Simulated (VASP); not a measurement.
# Pd (Fm-3m) in VASP: notebook

Pd is run at these levels: LDA; tasks: single point, relaxation of cell and atoms.

Program: VASP 6.6.1. These are calculated values, not measurements. Logs are shortened: lines on timing, memory, paths and dates and some standing lists are left out, and cuts for length are marked.

**1. The cell of the first run**

The structure is cubic, space group Fm-3m (No. 225). Conventional cell: a = 3.880 Å, b = 3.880 Å, c = 3.880 Å, α = 90.00°, β = 90.00°, γ = 90.00°. Within 3.6 Å of Pd (site symmetry m-3m) lie 12 Pd at 2.74 Å.

**2. Single point, LDA**

INCAR reads:

```
PREC     = Accurate       # precision mode
ENCUT    = 500            # plane-wave cutoff, eV
EDIFF    = 1E-6           # SCF threshold, eV
ISMEAR   = 0              # smearing method
SIGMA    = 0.1            # smearing width, eV
LREAL    = False          # projectors in reciprocal space
LASPH    = True           # aspherical terms in the spheres
NELM     = 120            # most SCF steps
ALGO     = Normal         # electronic algorithm
ISIF     = 2              # what is computed and relaxed
LWAVE    = False          # write WAVECAR
LCHARG   = False          # write CHGCAR
GGA      = CA             # functional
NBANDS   = 11             # bands
GGA_COMPAT= False
```

KPOINTS reads:

```
Automatic mesh
0
Gamma
  8 8 8
```

POSCAR reads:

```
Pd
1.0
    0.0000000000      1.9400000000      1.9400000000
    1.9400000000      0.0000000000      1.9400000000
    1.9400000000      1.9400000000      0.0000000000
Pd
1
Direct
    0.0000000000      0.0000000000      0.0000000000
```

Potentials or basis: VASP PAW LDA potentials, release 64 (Pd).

On the command line:

```
cat potpaw_LDA.64/Pd/POTCAR > POTCAR
mpirun -np 1 vasp_std > vasp.out
```

OUTCAR:

```text
PREC = Accurate
   ENCUT = 500
   EDIFF = 1E-6
   ISMEAR = 0
   LREAL = False
   LASPH = True
   NELM = 120
   ISIF = 2
   GGA = CA

 ion  position               nearest neighbor table
   1  0.000  0.000  0.000-

  LATTYP: Found a face centered cubic cell.
 ALAT       =     3.8800000000

  Lattice vectors:

 A1 = (   0.0000000000,   1.9400000000,   1.9400000000)
 A2 = (   1.9400000000,   0.0000000000,   1.9400000000)
 A3 = (   1.9400000000,   1.9400000000,   0.0000000000)

Analysis of symmetry for initial positions (statically):
=====================================================================
 Subroutine PRICEL returns:
 Original cell was already a primitive cell.

 Routine SETGRP: Setting up the symmetry group for a
 face centered cubic supercell.

 Subroutine GETGRP returns: Found 48 space group operations
 (whereof 48 operations were pure point group operations)
 out of a pool of 48 trial point group operations.

The static configuration has the point symmetry O_h .

Analysis of symmetry for dynamics (positions and initial velocities):
=====================================================================
 Subroutine PRICEL returns:
 Original cell was already a primitive cell.

 Routine SETGRP: Setting up the symmetry group for a
 face centered cubic supercell.

 Subroutine GETGRP returns: Found 48 space group operations
 (whereof 48 operations were pure point group operations)
 out of a pool of 48 trial point group operations.

The dynamic configuration has the point symmetry O_h .

 Subroutine INISYM returns: Found 48 space group operations
 (whereof 48 operations are pure point group operations),
 and found     1 'primitive' translations

----------------------------------------------------------------------------------------

                                     Primitive cell

  volume of cell :      14.6028

  direct lattice vectors                    reciprocal lattice vectors
     0.000000000  1.940000000  1.940000000    -0.257731959  0.257731959  0.257731959
     1.940000000  0.000000000  1.940000000     0.257731959 -0.257731959  0.257731959
     1.940000000  1.940000000  0.000000000     0.257731959  0.257731959 -0.257731959

  length of vectors
     2.743574311  2.743574311  2.743574311     0.446404847  0.446404847  0.446404847

  position of ions in fractional coordinates (direct lattice)
     0.000000000  0.000000000  0.000000000

[... 74 lines left out ...]
   NELM   =    120;   NELMIN=  2; NELMDL= -5     # of ELM steps
   EDIFF  = 0.1E-05   stopping-criterion for ELM
   LREAL  =      F    real-space projection
   EDIFFG = 0.1E-04   stopping-criterion for IOM
   NSW    =      0    number of steps for IOM
   IBRION =     -1    ionic relax: 0-MD 1-quasi-New 2-CG
   NFREE  =      0    steps in history (QN), initial steepest desc. (CG)
   ISIF   =      2    stress and relaxation
   ISYM   =      2    0-nonsym 1-usesym 2-fastsym
   POTIM  = 0.5000    time-step for ionic-motion
   TEBEG  =    0.0;   TEEND  =   0.0 temperature during run
   PSTRESS=    0.0 pullay stress
   NELECT =      10.0000    total number of electrons
   NUPDOWN=      -1.0000    fix difference up-down
   EMIN   =  10.00;   EMAX   =-10.00  energy-range for DOS
   EFERMI =   0.00;   METHOD = LEGACY
   ISMEAR =     0;   SIGMA  =   0.10  broadening in eV -4-tet -1-fermi 0-gaus
   EFERMI_NEDOS =   21; number of points for ismear=-14 and -15
   IALGO  =     38    algorithm
   IMIX   =      4    mixing-type and parameters
     AMIX     =   0.40;   BMIX     =  1.00
     AMIX_MAG =   1.60;   BMIX_MAG =  1.00
  volume/ion in A,a.u.               =      14.60        98.54
  Fermi-wavevector in a.u.,A,eV,Ry     =   1.442989  2.726854 28.330296  2.082218
  Thomas-Fermi vector in A             =   2.561447
   LORBIT       =      0    0 simple, 1 ext, 2 COOP (PROOUT), +10 PAW based schemes
   GGA     = CA    functional components
   LHFCALC =     F    Hartree Fock is set to
   AEXX    =    0.0000 exact exchange contribution
   IVDW    =     0    specifies the selected vdW correction
   LEPSILON=     F    determine dielectric tensor
   LRPA    =     F    only Hartree local field effects (RPA)
 non-spin polarized calculation
 Gauss-broadening in eV      SIGMA  =   0.10
  energy-cutoff  :      500.00
  volume of cell :       14.60
 maximum number of plane-waves:       388
   NGX =  9   NGY =  9   NGZ =  9

 number of electron      10.0000001 magnetization

 Free energy of the ion-electron system (eV)
  ---------------------------------------------------
  ext. energy  EPLUGINS =         0.00000000
  ---------------------------------------------------
  free energy    TOTEN  =        -6.46623431 eV

  energy without entropy =       -6.45389444  energy(sigma->0) =       -6.46006437

 E-fermi :   9.8735     XC(G=0): -13.5734

 val. band max:        9.8272943813   @ k =  -0.3750   0.3750   0.1250
 cond. band min:       9.8803283848   @ k =   0.5000   0.2500   0.0000
 fundamental gap:      0.0530340035
 Fermi energy:         9.8734854117

 k-point     1 :       0.0000    0.0000    0.0000
  band No.  band energies     occupation
      1       2.4483      2.00000
      2       6.8834      2.00000
      3       6.8834      2.00000
      4       6.8834      2.00000
      5       8.5522      2.00000
      6       8.5522      2.00000
      7      26.9007      0.00000
      8      31.6709      0.00000
      9      31.6709      0.00000
     10      31.6709      0.00000
     11      35.6081      0.00000
[... 309 lines left out ...]
 k-point    24 :      -0.3750    0.2500    0.1250
  band No.  band energies     occupation
      1       5.3086      2.00000
      2       6.0760      2.00000
      3       7.2799      2.00000
      4       7.7784      2.00000
      5       9.6460      1.99870
      6      14.6183      0.00000
      7      17.1493      0.00000
      8      25.4761      0.00000
      9      25.7282      0.00000
     10      30.9087      0.00000
     11      35.6598      0.00000

 [... further k-points ...]
[... 5 lines left out ...]
  --------------------------------------------------------------------------------------
  -------------------------------------------------------------------------------------
  Total       -0.4888923     -0.4888923     -0.4888923      0.0000000      0.0000000      0.0000000
  in kB      -53.6399805    -53.6399805    -53.6399805      0.0000000      0.0000000      0.0000000
  external PRESSURE =     -53.6399805 kB  Pullay stress =       0.0000000 kB

 VOLUME and BASIS-vectors are now :
 -----------------------------------------------------------------------------
  energy-cutoff  :      500.00
  volume of cell :       14.60
      direct lattice vectors                 reciprocal lattice vectors
     0.000000000  1.940000000  1.940000000    -0.257731959  0.257731959  0.257731959
     1.940000000  0.000000000  1.940000000     0.257731959 -0.257731959  0.257731959
     1.940000000  1.940000000  0.000000000     0.257731959  0.257731959 -0.257731959

 POSITION                                       TOTAL-FORCE (eV/Angst)
 -----------------------------------------------------------------------------------
      0.00000      0.00000      0.00000         0.000000      0.000000      0.000000
 -----------------------------------------------------------------------------------
    total drift:                                0.000000     -0.000000      0.000000

  FREE ENERGIE OF THE ION-ELECTRON SYSTEM (eV)
  ---------------------------------------------------
  free  energy   TOTEN  =        -6.4662343054 eV

  energy  without entropy=       -6.4538944405  energy(sigma->0) =       -6.46006437
```

OSZICAR:

```text
N       E                     dE             d eps       ncg     rms          rms(c)
DAV:   1     0.392557938343E+02    0.39256E+02   -0.50198E+03   646   0.827E+02
DAV:   2    -0.629772314391E+01   -0.45554E+02   -0.44120E+02   725   0.176E+02
DAV:   3    -0.679743520573E+01   -0.49971E+00   -0.49834E+00   768   0.202E+01
DAV:   4    -0.679946049650E+01   -0.20253E-02   -0.20250E-02   779   0.133E+00
DAV:   5    -0.679948191262E+01   -0.21416E-04   -0.21415E-04   851   0.129E-01    0.842E+00
DAV:   6    -0.648078498361E+01    0.31870E+00   -0.14517E+00   776   0.976E+00    0.405E+00
DAV:   7    -0.647146344403E+01    0.93215E-02   -0.23907E-02   775   0.973E-01    0.226E+00
DAV:   8    -0.646625901046E+01    0.52044E-02   -0.14791E-03   796   0.367E-01    0.516E-02
DAV:   9    -0.646623057991E+01    0.28431E-04   -0.19482E-04   893   0.111E-01    0.129E-02
DAV:  10    -0.646623455914E+01   -0.39792E-05   -0.22671E-06   786   0.948E-03    0.735E-03
DAV:  11    -0.646623430544E+01    0.25370E-06   -0.94016E-07   541   0.766E-03
   1 F= -.64662343E+01 E0= -.64600644E+01  d E =-.123399E-01
```

stdout:

```text
POSCAR found type information on POSCAR Pd
 POSCAR found :  1 types and       1 ions
 scaLAPACK will be used
 LDA part: xc-table for (Slater(with rela. corr.)+CA(PZ))
 , standard interpolation
 POSCAR, INCAR and KPOINTS ok, starting setup
 FFT: planning ... GRIDC
 FFT: planning ... GRID_SOFT
 FFT: planning ... GRID
 WAVECAR not read
 entering main loop
```

Run time: 9 s. Hardware: 1 thread of Intel Xeon 8259CL, shared host; peak memory 0.12 GiB.

Results:

```
Free energy            : -6.4662 eV
Pressure               : -5.4 GPa
Band gap on the k mesh : zero (bands 5 and 6 overlap by 1.63 eV)
```

Levels at points of the mesh, in eV from the Fermi level:
```tsv
k point	band 2	band 3	band 4	band 5	band 6	band 7	band 8	band 9
(0.00, 0.00, 0.00)	-2.99	-2.99	-2.99	-1.32	-1.32	17.03	21.80	21.80
(0.50, 0.00, 0.00)	-3.03	-3.03	-0.09	-0.09	0.81	7.25	16.40	20.91
(0.50, 0.50, 0.00)	-5.31	-0.11	0.24	0.24	3.14	10.73	13.01	13.01
```

Caveat: the cell stands under tension.

**3. Single point, LDA**

This run uses another cell than the first one, of 14.14 Å³/atom.

INCAR reads:

```
SYSTEM = Pd
PREC = Accurate ; ENCUT = 500
EDIFF = 1E-6 ; ISMEAR = 0
SIGMA = 0.1 ; LREAL = .False.
LASPH = .True. ; NELM = 120
ALGO = Normal ; ISIF = 2
LWAVE = .False. ; LCHARG = .True.
LELF = .True. ; LVHAR = .True.
NBANDS = 11 ; GGA_COMPAT = .False.
```

KPOINTS reads:

```
Automatic mesh
0
Gamma
  18 18 18
  0 0 0
```

POSCAR reads:

```
Pd
1.0
    0.0000000000      1.9193171683      1.9193171683
    1.9193171683      0.0000000000      1.9193171683
    1.9193171683      1.9193171683      0.0000000000
Pd
1
Direct
    0.0000000000      0.0000000000      0.0000000000
```

Potentials or basis: VASP PAW LDA potentials, release 64 (Pd).

On the command line:

```
cat potpaw_LDA.64/Pd/POTCAR > POTCAR
mpirun -np 1 vasp_std > vasp.out
```

It took 40 s on 1 thread of Intel Xeon 8259CL, shared host; peak memory 0.14 GiB.

The run converged. Its results:

```yaml
Free_energy: -6.5035 eV
Pressure: 0.4 GPa
Band_gap_on_the_k_mesh: zero (bands 5 and 6 overlap by 1.71 eV)
```

Levels at points of the mesh, in eV from the Fermi level:
| k point | band 3 | band 4 | band 5 | band 6 | band 7 | band 8 |
| --- | --- | --- | --- | --- | --- | --- |
| (0.00, 0.00, 0.00) | -3.08 | -3.08 | -1.31 | -1.31 | 17.13 | 22.10 |
| (0.50, 0.00, 0.00) | -3.12 | -0.02 | -0.02 | 0.84 | 7.59 | 16.52 |
| (0.50, 0.50, 0.00) | -0.04 | 0.32 | 0.32 | 3.24 | 11.16 | 13.29 |

**4. Relaxation of cell and atoms, LDA**

INCAR reads:

```
SYSTEM = Pd
  ALGO = Normal
  EDIFF = 1E-7
  EDIFFG = -0.002
  ENCUT = 500
  GGA = CA
  GGA_COMPAT = .False.
  IBRION = 2
  ISIF = 3
  ISMEAR = 0
  LASPH = .True.
  LCHARG = .False.
  LREAL = .False.
  LWAVE = .False.
  NELM = 120
  NELMIN = 4
  NSW = 100
  PREC = Accurate
  SIGMA = 0.1
```

KPOINTS reads:

```
k-points
0
Gamma
  18 18 18
  0 0 0
```

POSCAR reads:

```
Pd
1.0
    0.0000000000      1.9400000000      1.9400000000
    1.9400000000      0.0000000000      1.9400000000
    1.9400000000      1.9400000000      0.0000000000
Pd
1
Direct
    0.0000000000      0.0000000000      0.0000000000
```

On the command line:

```
cat potpaw_LDA.64/Pd/POTCAR > POTCAR
mpirun -np 1 vasp_std > vasp.out
```

Wall time 85 s (1 thread of Intel Xeon 8259CL, shared host); peak memory 0.15 GiB.

It converged, with:

* Free energy: -6.5037 eV
* Relaxed volume: 14.16 Å³/atom
* Relaxed cell: a = 2.716 Å, b = 2.716 Å, c = 2.716 Å, α = 60.00°, β = 60.00°, γ = 60.00°
* Space group after relaxing (to 0.1 Å): Fm-3m (No. 225)
* Energy gained by relaxing: 9.0 meV/atom
* Ionic steps: 4
* Pressure after relaxing: 0.0 GPa
* Band gap on the k mesh: zero (bands 5 and 6 overlap by 1.70 eV)

The path:
| step | energy change (eV) | largest force (eV/Å) | pressure (GPa) | volume (Å³) |
| --- | --- | --- | --- | --- |
| 1 | 0.0000 | 0.0000 | -6.36 | 14.60 |
| 2 | 0.0226 | 0.0000 | 14.29 | 13.41 |
| 3 | -0.0090 | 0.0000 | -0.12 | 14.17 |
| 4 | -0.0090 | 0.0000 | 0.01 | 14.16 |

Final structure:
```cif
data_structure
_symmetry_space_group_name_H-M 'P 1'
_symmetry_Int_Tables_number 1
_cell_length_a 2.7157
_cell_length_b 2.7157
_cell_length_c 2.7157
_cell_angle_alpha 60.000
_cell_angle_beta 60.000
_cell_angle_gamma 60.000
_cell_volume 14.16
loop_
_atom_site_label
_atom_site_type_symbol
_atom_site_fract_x
_atom_site_fract_y
_atom_site_fract_z
_atom_site_occupancy
Pd1 Pd 0.00000 0.00000 0.00000 1
```

Levels at points of the mesh, in eV from the Fermi level:
| k point | band 1 | band 2 | band 3 | band 4 | band 5 | band 6 | band 7 | band 8 | band 9 |
| --- | --- | --- | --- | --- | --- | --- | --- | --- | --- |
| (0.00, 0.00, 0.00) | -7.56 | -3.07 | -3.07 | -3.07 | -1.31 | -1.31 | 17.13 | 22.09 | 22.09 |
| (0.50, 0.00, 0.00) | -5.69 | -3.11 | -3.11 | -0.02 | -0.02 | 0.85 | 7.58 | 16.52 | 21.31 |
| (0.50, 0.50, 0.00) | -5.79 | -5.50 | -0.04 | 0.32 | 0.32 | 3.24 | 11.15 | 13.28 | 13.28 |

**5. Overview**

```csv
task,cell,k mesh,gap on the mesh (eV),pressure (GPa)
single point,"a = 2.744 Å, angles 60.0°, 1 atom",8 × 8 × 8,none,-5.4
single point,"a = 2.714 Å, angles 60.0°, 1 atom",18 × 18 × 18,none,0.4
relaxation of cell and atoms,"relaxed from a = 2.744 Å, angles 60.0°, 1 atom",18 × 18 × 18,none,0.0
```

Alike in all rows: level LDA; potentials or basis VASP PAW LDA potentials, release 64 (Pd); no spin polarisation; cutoff (eV) 500; smearing gaussian 0.1 eV.

Caveats: the cell stands under tension (at least some runs).

Absolute energies hang on the potentials; compare differences alone.

The gap in the log of VASP goes by the Fermi energy; the results here count the filled bands.